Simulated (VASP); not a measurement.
A run of VASP 6.6.1 is set up as follows.

INCAR

```
PREC = Accurate
ENCUT = 600
EDIFF = 1E-6
ISMEAR = -1
SIGMA = 0.02
LREAL = F
LASPH = T
NELM = 120
ALGO = Normal
ISIF = 2
LWAVE = F
LCHARG = F
GGA = PE
NBANDS = 44
GGA_COMPAT = F
```

Contents of KPOINTS:

```
regular mesh
0
Gamma
  6 6 5
```

POSCAR

```
SiO2
1.0
    5.0381377674      0.0000000000      0.0000000000
    0.0000000000      5.0381377674      0.0000000000
    0.0000000000      0.0000000000      7.0168380830
Si O
4 8
Direct
    0.2989876326      0.2989876326      0.0000000000
    0.2010123674      0.7989876326      0.2500000000
    0.7010123674      0.7010123674      0.5000000000
    0.7989876326      0.2010123674      0.7500000000
    0.2393406291      0.1037981709      0.1793802840
    0.3962018291      0.7393406291      0.4293802840
    0.7606593709      0.8962018291      0.6793802840
    0.6037981709      0.2606593709      0.9293802840
    0.7393406291      0.3962018291      0.5706197160
    0.8962018291      0.7606593709      0.3206197160
    0.2606593709      0.6037981709      0.0706197160
    0.1037981709      0.2393406291      0.8206197160
```

Potentials or basis: VASP PAW PBE potentials, release 64 (Si, O).

The run is started by

```console
$ cat potpaw_PBE.64/Si/POTCAR potpaw_PBE.64/O/POTCAR > POTCAR
$ mpirun -np 1 vasp_std > vasp.out
```

(1) Estimate the pressure.

(2) Estimate the largest force.

(3) Predict the band gap on the k mesh.

Answers

(1) 0.4 GPa.

(2) 0.019 eV/Å.

(3) 5.56 eV.

The PBE single point behind this (12 atoms in its input) needed 4 min of wall time on one MPI rank of virtual AMD Turin. The host was shared with other jobs, which can slow a run.
